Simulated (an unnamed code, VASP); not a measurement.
Two plane-wave programs on Na2Bi

```
Na Bi
1.0
     5.33256    0.00000    0.00000
    -2.66628    4.61813    0.00000
     0.00000    0.00000    3.55134
Na Bi
2 1
Direct
  0.33333 0.66667 0.83497
  0.66667 0.33333 0.16503
  0.00000 0.00000 0.50000
```

Change from the starting cell: the structure that the rattled AlB2 type (P6/mmm, No. 191) fell into.

Alike in both runs: functional PBE; k mesh 12 × 12 × 14; occupations gaussian, width 0.1 eV; no spin polarisation.

The unnamed code relaxed the structure, and its values are those at the end. VASP's run is a single point on that final structure, the one shown.

|  | VASP | unnamed code |
| --- | --- | --- |
| version | VASP 6.6.1 | unnamed code |
| potentials or method | VASP PAW PBE potentials, release 64 (Na_pv, Bi_d) | scalar-relativistic, plane waves, PAW |
| plane-wave cutoff (eV) | 500 | 420 |
| valence electrons in the cell | 29 | 33 |

|  | VASP | unnamed code | unnamed code less VASP |
| --- | --- | --- | --- |
| gap on the k mesh at the Fermi level (eV) | none | none | - |
| pressure (GPa) | 0.0 | 0.0 | +0.02 |

A gap of «none» marks a metal or a gap that the smearing closes. VASP's potentials hold 29 valence electrons a cell and the unnamed code's 33, so a difference there can come from the potentials and not from the codes.

Spin-orbit coupling is off throughout.

Time and hardware:

|  | unnamed code | VASP |
| --- | --- | --- |
| wall time | 100 s | not given |
| run on | 1 thread | 1 core |
| processor | Intel Xeon Platinum 8488C (Sapphire Rapids) | virtual AMD Turin |
| launch command | `dft run input.yaml --threads 1 --pin off --max-ram 2560MiB --backend cpu --events-out ev --progress --plain --runs-dir out` | `mpirun -np 1 vasp_std > vasp.out` |

Each run was timed once on a shared host, so it is rough. The unnamed code's time covers its whole relaxation, of 6 steps. The unnamed code was a development build. These times show the scale of the cost.
